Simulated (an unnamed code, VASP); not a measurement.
CsAg in VASP and in the unnamed code

File INCAR:

```
PREC = Accurate ; ENCUT = 520
EDIFF = 1E-7 ; ISMEAR = 0
SIGMA = 0.1 ; LREAL = F
LASPH = T ; NELM = 100
ALGO = Normal ; ISIF = 2
LWAVE = F ; LCHARG = F
GGA = PE ; NBANDS = 50
```

KPOINTS

```
Automatic mesh
0
Gamma
  4 2 2
```

POSCAR

```
CsAg
1.0
    2.6262528357     -4.5488033449      0.0000000000
   -7.8787585070     -4.5488033449      0.0000000000
    0.0000000000      0.0000000000     -9.5026734632
Cs Ag
4 4
Direct
    0.0000000000      1.0000000000      0.0000000000
    0.0000000000      1.0000000000      0.5000000000
    0.5000000000      0.5000000000      0.0000000000
    0.5000000000      0.5000000000      0.5000000000
    0.5000000000      0.8333333333      0.7500000000
    0.5000000000      0.8333333333      0.2500000000
    1.0000000000      0.3333333333      0.7500000000
    1.0000000000      0.3333333333      0.2500000000
```

Input for the unnamed code:

```yaml
crystal:
  lattice:
    - [2.6262528357, -4.5488033449, 0.0]
    - [-7.878758507, -4.5488033449, 0.0]
    - [0.0, 0.0, -9.5026734632]
  atoms:
    - { symbol: Cs, position: [0.0, 1.0, 0.0] }
    - { symbol: Cs, position: [0.0, 1.0, 0.5] }
    - { symbol: Cs, position: [0.5, 0.5, 0.0] }
    - { symbol: Cs, position: [0.5, 0.5, 0.5] }
    - { symbol: Ag, position: [0.5, 0.8333333333, 0.75] }
    - { symbol: Ag, position: [0.5, 0.8333333333, 0.25] }
    - { symbol: Ag, position: [1.0, 0.3333333333, 0.75] }
    - { symbol: Ag, position: [1.0, 0.3333333333, 0.25] }
basis:
  ecutwfc: 420
kpoints:
  mp_grid: { grid: [4, 2, 2] }
hamiltonian:
  xc: pbe
scf:
  occupations: { method: gaussian, width: 0.1 }
  lower_state_search: "off"
output:
  forces: true
  stress: true
  eigenvalues: true
```

Alike in both runs: task single point; functional PBE; k mesh 4 × 2 × 2; occupations gaussian, width 0.1 eV; no spin polarisation.

|  | VASP | unnamed code |
| --- | --- | --- |
| version | VASP 6.6.1 | unnamed code |
| potentials or method | VASP PAW PBE potentials, release 64 (Cs_sv, Ag), cutoff 520 eV | scalar-relativistic, plane waves, PAW |
| valence electrons in the cell | 80 | 112 |

```tsv
	VASP	unnamed code	unnamed code less VASP
gap on the k mesh at the Fermi level (eV)	1.11	1.12	+0.006
least direct gap on the mesh (eV)	1.16	1.16	+0.005
pressure (GPa)	0.0	0.0	0.00
```

VASP's potentials hold 80 valence electrons a cell and the unnamed code's 112, so a difference there can come from the potentials and not from the codes.

Spin-orbit coupling is off throughout.

Time and hardware:

|  | VASP | unnamed code |
| --- | --- | --- |
| wall time | not given | 20 s |
| run on | 1 core | 1 thread |
| processor | Intel Xeon Platinum 8488C (Sapphire Rapids) | Intel Xeon at 2.8 GHz (Skylake/Cascade Lake) |
| launch command | `mpirun -np 1 vasp_std > vasp.out` | `dft run input.yaml --threads 1 --pin off --max-ram 2048MiB --backend cpu --events-out ev --progress --plain --runs-dir out` |

Each time is that of a single run on a shared host, so it is rough. A run may also have computed things that aren't shown. The unnamed code was a development build.
